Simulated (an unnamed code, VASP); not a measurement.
# TePtS: VASP beside the unnamed code

```xyz
3
Lattice="3.8619 0.0000 0.0000 -1.9310 3.3445 0.0000 0.0000 0.0000 30.5757" Properties=species:S:1:pos:R:3 pbc="T T T"
Pt    0.0000    2.2297    8.9921
S     1.9310    1.1148   10.3248
Te    1.9310    1.1148    7.6832
```

Alike in both runs: task single point; functional PBE; k mesh 6 × 6 × 1; occupations fermi-dirac, width 0.02 eV; non-collinear spin, spin-orbit coupling.

```csv
,VASP,unnamed code
version,VASP 6.6.1,unnamed code
potentials or method,"VASP PAW PBE potentials, release 64 (Pt, S, Te)","plane waves, PAW"
plane-wave cutoff (eV),520,420
valence electrons in the cell,22,40
```

|  | VASP | unnamed code | unnamed code less VASP |
| --- | --- | --- | --- |
| net moment per atom (μB) | 0.00 | 0.00 | 0.000 |

The functional is the same, so the differences come from potentials, cutoffs and numerics. VASP's potentials hold 22 valence electrons a cell and the unnamed code's 40, so a difference there can come from the potentials and not from the codes. The unnamed code's warnings: optics on partly filled bands.

Run times:

|  | VASP | unnamed code |
| --- | --- | --- |
| wall time | not given | 65 s |
| run on | 1 core | 2 threads |
| processor | Intel Xeon Platinum 8488C (Sapphire Rapids) | AMD EPYC 7R13 (Zen 3) |
| GPUs | none | 1 NVIDIA H100 GPU |
| launch command | `mpirun -np 1 vasp_ncl > vasp.out` | not recorded |

Each run was timed once on a shared host, so it is rough. A time includes anything else that the run computed. The unnamed code was a development build.
